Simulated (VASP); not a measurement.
ZnCu2: single point with PBEsol

ZnCu2:

```
Zn Cu
1.0
     2.53758   -0.01160   -0.03506
    -1.27883    2.21564    0.01159
    -0.08539   -0.01669    6.31011
Zn Cu
1 2
Direct
  0.99894 0.00268 0.00943
  0.31543 0.62798 0.66921
  0.66589 0.34889 0.34264
```

* Program: VASP 6.6.1
* Task: single point
* Functional: PBEsol
* Potentials or basis: VASP PAW PBE potentials, release 64 (Zn, Cu)
* Cutoff: 520 eV
* k mesh: 8 × 8 × 4
* Occupations: gaussian, width 0.1 eV
* Spin: no spin polarisation
* Dipole correction: no
* Further INCAR settings: ALGO = Fast; EDIFF = 1e-06; NBANDS = 24

| Property | Result |
| --- | --- |
| Pressure | 4.0 GPa |
| Largest force | 0.166 eV/Å |
| Band gap on the k mesh | zero (band 17 reaches 7.96 eV, above the bottom of band 18 at 4.58 eV) |

Forces in eV/Å, atoms in the order of the input:
```
Zn  -0.022 -0.044 -0.158
Cu   0.006  0.123  0.016
Cu   0.017 -0.079  0.143
```

Stress tensor (GPa, compression positive):
```
5.49 1.32 0.94
1.32 4.23 0.18
0.94 0.18 2.15
```

Levels at points of the mesh, in eV from the Fermi level:
```tsv
k point	band 15	band 16	band 17	band 18	band 19	band 20
(0.00, 0.00, 0.00)	-2.48	-2.35	-2.16	-2.04	6.54	7.56
(0.50, 0.00, 0.00)	-1.70	-0.75	-0.69	0.51	3.16	4.85
(0.00, 0.50, 0.00)	-1.72	-1.05	-0.87	0.91	2.99	4.18
(0.50, 0.50, 0.00)	-1.71	-0.74	-0.68	0.73	2.43	4.25
(0.00, 0.00, 0.50)	-2.36	-2.15	-2.13	-2.01	2.12	14.93
(0.50, 0.00, 0.50)	-1.78	-1.70	-0.46	0.33	2.68	7.60
(0.00, 0.50, 0.50)	-1.77	-1.72	-0.23	0.06	2.57	7.45
(0.50, 0.50, 0.50)	-1.78	-1.71	-0.51	0.46	2.23	6.88
```

Run time: 72 s on 1 thread of Intel(R) Xeon(R) Platinum 8559C (Emerald Rapids) (shared host), peak memory 0.22 GiB.

Caveat: the PAW data sets were made with another functional, which shifts forces and pressure a little.
